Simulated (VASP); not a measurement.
# FrCl (F-43m) in VASP: further runs

Runs on FrCl. Level: PBE. Tasks: single point.

Program: VASP 6.6.1. These are calculated values, not measurements. Logs are shortened: lines on timing, memory, paths and dates and some standing lists are left out, and cuts for length are marked.

## Step 1: The cell of the first run

Symmetry: F-43m, No. 216, cubic system. The conventional cell has a = 8.491 Å, b = 8.491 Å, c = 8.491 Å, α = 90.00°, β = 90.00°, γ = 90.00°. Fr (site symmetry -43m) has 4 Cl at 3.68 Å within 4.8 Å. Within 4.8 Å of Cl (site symmetry -43m) lie 4 Fr at 3.68 Å.

## Step 2: Single point, PBE (76.52 Å³/atom)

Input file INCAR:

```
PREC     = Accurate       # precision mode
ENCUT    = 500            # plane-wave cutoff, eV
EDIFF    = 1E-6           # SCF threshold, eV
ISMEAR   = 0              # smearing method
SIGMA    = 0.05           # smearing width, eV
LREAL    = F              # projectors in reciprocal space
LASPH    = T              # aspherical terms in the spheres
NELM     = 120            # most SCF steps
ALGO     = Normal         # electronic algorithm
ISIF     = 2              # what is computed and relaxed
LWAVE    = F              # write WAVECAR
LCHARG   = F              # write CHGCAR
GGA      = PE             # functional
NBANDS   = 15             # bands
GGA_COMPAT= F
```

Input file KPOINTS:

```
regular mesh
0
Gamma
  4 4 4
```

Input file POSCAR:

```
FrCl
1.0
    0.0000000000      4.2455322014      4.2455322014
    4.2455322014      0.0000000000      4.2455322014
    4.2455322014      4.2455322014      0.0000000000
Fr Cl
1 1
Direct
    0.0000000000      0.0000000000      0.0000000000
    0.2500000000      0.2500000000      0.2500000000
```

Potentials or basis: VASP PAW PBE potentials, release 64 (Fr_sv, Cl).

Launch:

```
cat potpaw_PBE.64/Fr_sv/POTCAR potpaw_PBE.64/Cl/POTCAR > POTCAR
mpirun -np 1 vasp_std > vasp.out
```

OUTCAR:

```text
PREC = Accurate
   ENCUT = 500
   EDIFF = 1E-6
   ISMEAR = 0
   LREAL = F
   LASPH = T
   NELM = 120
   ISIF = 2
   GGA = PE

 ion  position               nearest neighbor table
   1  0.000  0.000  0.000-
   2  0.250  0.250  0.250-

  LATTYP: Found a face centered cubic cell.
 ALAT       =     8.4910644028

  Lattice vectors:

 A1 = (   0.0000000000,   4.2455322014,   4.2455322014)
 A2 = (   4.2455322014,   0.0000000000,   4.2455322014)
 A3 = (   4.2455322014,   4.2455322014,   0.0000000000)

Analysis of symmetry for initial positions (statically):
=====================================================================
 Subroutine PRICEL returns:
 Original cell was already a primitive cell.

 Routine SETGRP: Setting up the symmetry group for a
 face centered cubic supercell.

 Subroutine GETGRP returns: Found 24 space group operations
 (whereof 24 operations were pure point group operations)
 out of a pool of 48 trial point group operations.

The static configuration has the point symmetry T_d .

Analysis of symmetry for dynamics (positions and initial velocities):
=====================================================================
 Subroutine PRICEL returns:
 Original cell was already a primitive cell.

 Routine SETGRP: Setting up the symmetry group for a
 face centered cubic supercell.

 Subroutine GETGRP returns: Found 24 space group operations
 (whereof 24 operations were pure point group operations)
 out of a pool of 48 trial point group operations.

The dynamic configuration has the point symmetry T_d .

 Subroutine INISYM returns: Found 24 space group operations
 (whereof 24 operations are pure point group operations),
 and found     1 'primitive' translations

----------------------------------------------------------------------------------------

                                     Primitive cell

  volume of cell :     153.0476

  direct lattice vectors                    reciprocal lattice vectors
     0.000000000  4.245532201  4.245532201    -0.117770865  0.117770865  0.117770865
     4.245532201  0.000000000  4.245532201     0.117770865 -0.117770865  0.117770865
     4.245532201  4.245532201  0.000000000     0.117770865  0.117770865 -0.117770865

  length of vectors
     6.004089219  6.004089219  6.004089219     0.203985122  0.203985122  0.203985122

  position of ions in fractional coordinates (direct lattice)
     0.000000000  0.000000000  0.000000000
     0.250000000  0.250000000  0.250000000

  ion indices of the primitive-cell ions
   primitive index   ion index
                 1           1
                 2           2

----------------------------------------------------------------------------------------

 KPOINTS: regular mesh

Automatic generation of k-mesh.
 Grid dimensions read from file:
 generate k-points for:    4    4    4

 Generating k-lattice:

  Cartesian coordinates                     Fractional coordinates (reciprocal lattice)
    -0.029442716  0.029442716  0.029442716     0.250000000  0.000000000  0.000000000
     0.029442716 -0.029442716  0.029442716     0.000000000  0.250000000  0.000000000
     0.029442716  0.029442716 -0.029442716     0.000000000  0.000000000  0.250000000

  Length of vectors
     0.050996280  0.050996280  0.050996280

  Shift w.r.t. Gamma in fractional coordinates (k-lattice)
     0.000000000  0.000000000  0.000000000

 Subroutine IBZKPT returns following result:
 ===========================================

 Found      8 irreducible k-points:

 Following reciprocal coordinates:
            Coordinates               Weight
  0.000000  0.000000  0.000000      1.000000
  0.250000  0.000000  0.000000      8.000000
  0.500000  0.000000  0.000000      4.000000
  0.250000  0.250000  0.000000      6.000000
  0.500000  0.250000  0.000000     24.000000
 -0.250000  0.250000  0.000000     12.000000
  0.500000  0.500000  0.000000      3.000000
 -0.250000  0.500000  0.250000      6.000000
   k-points           NKPTS =      8   k-points in BZ     NKDIM =      8   number of bands    NBANDS=     15
   number of dos      NEDOS =    301   number of ions     NIONS =      2
   total plane-waves  NPLWV = 110592
   dimension x,y,z NGX =    48 NGY =   48 NGZ =   48
   dimension x,y,z NGXF=    96 NGYF=   96 NGZF=   96
   ions per type =               1   1
   NGX,Y,Z   is equivalent  to a cutoff of  13.29, 13.29, 13.29 a.u.
   NGXF,Y,Z  is equivalent  to a cutoff of  26.58, 26.58, 26.58 a.u.
 SYSTEM =  unknown system
   PREC   = accura    normal or accurate (medium, high low for compatibility)
   ISTART =      0    job   : 0-new  1-cont  2-samecut
   ICHARG =      2    charge: 1-file 2-atom 10-const
   ISPIN  =      1    spin polarized calculation?
   LNONCOLLINEAR =      F non collinear calculations
   LSORBIT =      F    spin-orbit coupling
   LASPH  =      T    aspherical Exc in radial PAW
   ENCUT  =  500.0 eV  36.75 Ry    6.06 a.u.  10.95 10.95 10.95*2*pi/ulx,y,z
   NELM   =    120;   NELMIN=  2; NELMDL= -5     # of ELM steps
   EDIFF  = 0.1E-05   stopping-criterion for ELM
   LREAL  =      F    real-space projection
   EDIFFG = 0.1E-04   stopping-criterion for IOM
   NSW    =      0    number of steps for IOM
   IBRION =     -1    ionic relax: 0-MD 1-quasi-New 2-CG
   NFREE  =      0    steps in history (QN), initial steepest desc. (CG)
   ISIF   =      2    stress and relaxation
   ISYM   =      2    0-nonsym 1-usesym 2-fastsym
   POTIM  = 0.5000    time-step for ionic-motion
   TEBEG  =    0.0;   TEEND  =   0.0 temperature during run
   PSTRESS=    0.0 pullay stress
   NELECT =      16.0000    total number of electrons
   NUPDOWN=      -1.0000    fix difference up-down
   EMIN   =  10.00;   EMAX   =-10.00  energy-range for DOS
[... 5 lines left out ...]
     AMIX     =   0.40;   BMIX     =  1.00
     AMIX_MAG =   1.60;   BMIX_MAG =  1.00
  volume/ion in A,a.u.               =      76.52       516.41
  Fermi-wavevector in a.u.,A,eV,Ry     =   0.771210  1.457376  8.092269  0.594765
  Thomas-Fermi vector in A             =   1.872579
   LORBIT       =      0    0 simple, 1 ext, 2 COOP (PROOUT), +10 PAW based schemes
   GGA     = PE    functional components
   LHFCALC =     F    Hartree Fock is set to
   AEXX    =    0.0000 exact exchange contribution
   IVDW    =     0    specifies the selected vdW correction
   LEPSILON=     F    determine dielectric tensor
   LRPA    =     F    only Hartree local field effects (RPA)
 non-spin polarized calculation
 Gauss-broadening in eV      SIGMA  =   0.05
  energy-cutoff  :      500.00
  volume of cell :      153.05
 maximum number of plane-waves:      3895
 NGX is ok and might be reduce to    48
   NGX = 21   NGY = 21   NGZ = 21

 number of electron      15.9999999 magnetization

 Free energy of the ion-electron system (eV)
  ---------------------------------------------------
  ext. energy  EPLUGINS =         0.00000000
  ---------------------------------------------------
  free energy    TOTEN  =        -6.11434713 eV

  energy without entropy =       -6.11434713  energy(sigma->0) =       -6.11434713

 E-fermi :  -2.6977     XC(G=0):  -5.2489

 val. band max:       -2.9465112082   @ k =  -0.2500   0.5000   0.2500
 cond. band min:       0.7648858390   @ k =   0.0000   0.0000   0.0000
 fundamental gap:      3.7113970472
 Fermi energy:        -2.6976979405

 k-point     1 :       0.0000    0.0000    0.0000
  band No.  band energies     occupation
      1     -24.6300      2.00000
      2     -14.6650      2.00000
      3      -8.3805      2.00000
      4      -8.3805      2.00000
      5      -8.3805      2.00000
      6      -3.0789      2.00000
      7      -3.0789      2.00000
      8      -3.0789      2.00000
      9       0.7649      0.00000
     10       4.4963      0.00000
     11       4.4963      0.00000
     12       4.8388      0.00000
     13       4.8388      0.00000
     14       4.8388      0.00000
     15       6.7710      0.00000

 k-point     2 :       0.2500    0.0000    0.0000
  band No.  band energies     occupation
      1     -24.6292      2.00000
      2     -14.6712      2.00000
      3      -8.3972      2.00000
      4      -8.3914      2.00000
      5      -8.3914      2.00000
      6      -3.1031      2.00000
      7      -3.0499      2.00000
      8      -3.0499      2.00000
      9       1.4112      0.00000
     10       4.1562      0.00000
     11       4.1562      0.00000
     12       4.1951      0.00000
     13       5.2957      0.00000
     14       5.2957      0.00000
     15       5.5330      0.00000

 k-point     3 :       0.5000    0.0000    0.0000
  band No.  band energies     occupation
      1     -24.6284      2.00000
      2     -14.6775      2.00000
      3      -8.4149      2.00000
      4      -8.4021      2.00000
      5      -8.4021      2.00000
      6      -3.1031      2.00000
      7      -3.0215      2.00000
      8      -3.0215      2.00000
      9       2.3971      0.00000
     10       3.1981      0.00000
     11       4.1094      0.00000
     12       4.1094      0.00000
     13       5.3649      0.00000
     14       5.3649      0.00000
     15       5.5356      0.00000
[... 55 lines left out ...]
 k-point     7 :       0.5000    0.5000    0.0000
  band No.  band energies     occupation
      1     -24.6278      2.00000
      2     -14.6816      2.00000
      3      -8.4331      2.00000
      4      -8.4331      2.00000
      5      -8.3757      2.00000
      6      -3.2165      2.00000
      7      -2.9470      2.00000
      8      -2.9470      2.00000
      9       2.7715      0.00000
     10       2.9088      0.00000
     11       4.4201      0.00000
     12       4.9034      0.00000
     13       5.3021      0.00000
     14       5.3021      0.00000
     15       5.5069      0.00000

 k-point     8 :      -0.2500    0.5000    0.2500
  band No.  band energies     occupation
      1     -24.6278      2.00000
      2     -14.6816      2.00000
      3      -8.4562      2.00000
      4      -8.4340      2.00000
      5      -8.3522      2.00000
      6      -3.1592      2.00000
      7      -3.0010      2.00000
      8      -2.9465      2.00000
      9       2.7865      0.00000
     10       3.0595      0.00000
     11       4.0089      0.00000
     12       4.7687      0.00000
     13       4.9699      0.00000
     14       5.2665      0.00000
     15       5.9283      0.00000

------------------------ aborting loop because EDIFF is reached ----------------------------------------

  FORCE on cell =-STRESS in cart. coord.  units (eV):
  Direction    XX          YY          ZZ          XY          YZ          ZX
  --------------------------------------------------------------------------------------
  -------------------------------------------------------------------------------------
  Total       -0.9019456     -0.9019456     -0.9019456      0.0000000      0.0000000      0.0000000
  in kB       -9.4420112     -9.4420112     -9.4420112      0.0000000      0.0000000      0.0000000
  external PRESSURE =      -9.4420112 kB  Pullay stress =       0.0000000 kB

 VOLUME and BASIS-vectors are now :
 -----------------------------------------------------------------------------
  energy-cutoff  :      500.00
  volume of cell :      153.05
      direct lattice vectors                 reciprocal lattice vectors
     0.000000000  4.245532201  4.245532201    -0.117770865  0.117770865  0.117770865
     4.245532201  0.000000000  4.245532201     0.117770865 -0.117770865  0.117770865
     4.245532201  4.245532201  0.000000000     0.117770865  0.117770865 -0.117770865

 POSITION                                       TOTAL-FORCE (eV/Angst)
 -----------------------------------------------------------------------------------
      0.00000      0.00000      0.00000         0.000000     -0.000000      0.000000
      2.12277      2.12277      2.12277        -0.000000      0.000000     -0.000000
 -----------------------------------------------------------------------------------
    total drift:                               -0.000000     -0.000000     -0.000000

  FREE ENERGIE OF THE ION-ELECTRON SYSTEM (eV)
  ---------------------------------------------------
  free  energy   TOTEN  =        -6.1143471318 eV

  energy  without entropy=       -6.1143471318  energy(sigma->0) =       -6.11434713
```

Wall time 73 s (1 thread of Intel Xeon 8259CL, shared host); peak memory 0.33 GiB.

Results:

- Free energy: -6.1143 eV
- Pressure: -0.9 GPa
- Band gap on the k mesh: 3.71 eV (least direct gap 3.84 eV)

Levels at points of the mesh, in eV from the valence-band top:
```tsv
k point	band 6	band 7	band 8	band 9	band 10	band 11
(0.00, 0.00, 0.00)	-0.13	-0.13	-0.13	3.71	7.44	7.44
(0.50, 0.00, 0.00)	-0.16	-0.08	-0.08	5.34	6.14	7.06
(0.50, 0.50, 0.00)	-0.27	0.00	0.00	5.72	5.86	7.37
```

Caveat: spin-orbit coupling is left out, which moves the levels of the heavy elements. A k mesh can miss the band edges.

[end of part 1 of 2]
